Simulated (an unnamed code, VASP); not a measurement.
# BaO: VASP beside the unnamed code

Contents of INCAR:

```
SYSTEM = BaO
PREC = Accurate
ENCUT = 600
EDIFF = 1E-6
ISMEAR = -1
SIGMA = 0.02
LREAL = .FALSE.
LASPH = .TRUE.
NELM = 120
ALGO = Normal
ISIF = 2
LWAVE = .FALSE.
LCHARG = .FALSE.
NBANDS = 15
GGA_COMPAT = .FALSE.
```

KPOINTS

```
Automatic mesh
0
G
  8 8 8
  0 0 0
```

The input POSCAR:

```
BaO
1.0
    0.0000000000      2.8050000000      2.7500000000
    2.8050000000      0.0000000000      2.7500000000
    2.8050000000      2.8050000000      0.0000000000
Ba O
1 1
Direct
    0.0000000000      0.0000000000      0.0000000000
    0.5000000000      0.5000000000      0.5000000000
```

Input for the unnamed code:

```yaml
crystal:
  lattice:
    - [0.0, 2.805, 2.75]
    - [2.805, 0.0, 2.75]
    - [2.805, 2.805, 0.0]
  atoms:
    - { symbol: Ba, position: [0.0, 0.0, 0.0] }
    - { symbol: O, position: [0.5, 0.5, 0.5] }
kpoints:
  mp_grid: { grid: [8, 8, 8] }
  band_path:
    path:
      - [0.0, 0.0, 0.0]
      - [0.0, 0.5, 0.5]
      - [0.25, 0.75, 0.5]
      - [0.0, 0.5, 0.0]
      - [0.0, 0.0, 0.0]
      - [0.5, 0.5, 0.0]
      - [0.38005, 0.61995, 0.0]
      - [-0.38005, 0.38005, 0.0]
      - [0.0, 0.0, 0.0]
    npoints: 5
scf:
  occupations: { method: fermi_dirac, width: 0.02 }
hamiltonian:
  xc: lda
  pseudopotentials: { kind: all_electron, lapw: { basis_error: 0.0005 } }
output:
  forces: true
  stress: true
  eigenvalues: true
```

Change from the starting cell: equal xx and yy strain of +2 %.

Alike in both runs: task single point; functional LDA; k mesh 8 × 8 × 8; occupations fermi-dirac, width 0.02 eV; no spin polarisation.

|  | VASP | unnamed code |
| --- | --- | --- |
| version | VASP 6.6.1 | unnamed code |
| potentials or method | VASP PAW LDA potentials, release 64 (Ba_sv, O), cutoff 600 eV | all-electron LAPW, scalar-relativistic |

|  | VASP | unnamed code | unnamed code less VASP |
| --- | --- | --- | --- |
| gap on the k mesh at the Fermi level (eV) | 1.76 | 1.84 | +0.079 |
| pressure (GPa) | -3.8 | -5.4 | -1.59 |
| traceless stress, the component that is largest in VASP (GPa) | 1.11 | 0.81 | -0.296 |

LDA's correlation is that of Perdew and Zunger in VASP and of Perdew and Wang (1992) in the unnamed code. The unnamed code ran all-electron here, and VASP with PAW potentials.

Spin-orbit coupling is off throughout.

Time and hardware:

- unnamed code: 9.9 s of wall time on 1 thread of an Intel Xeon Platinum 8488C (Sapphire Rapids), started by `dft run input.yaml --threads 1 --pin off --max-ram 3072MiB --backend cpu --events-out ev --progress --plain --runs-dir out`.

Each run was timed once on a host shared with other jobs, which can slow it. A run may also have computed things that aren't shown. The unnamed code was a development build.
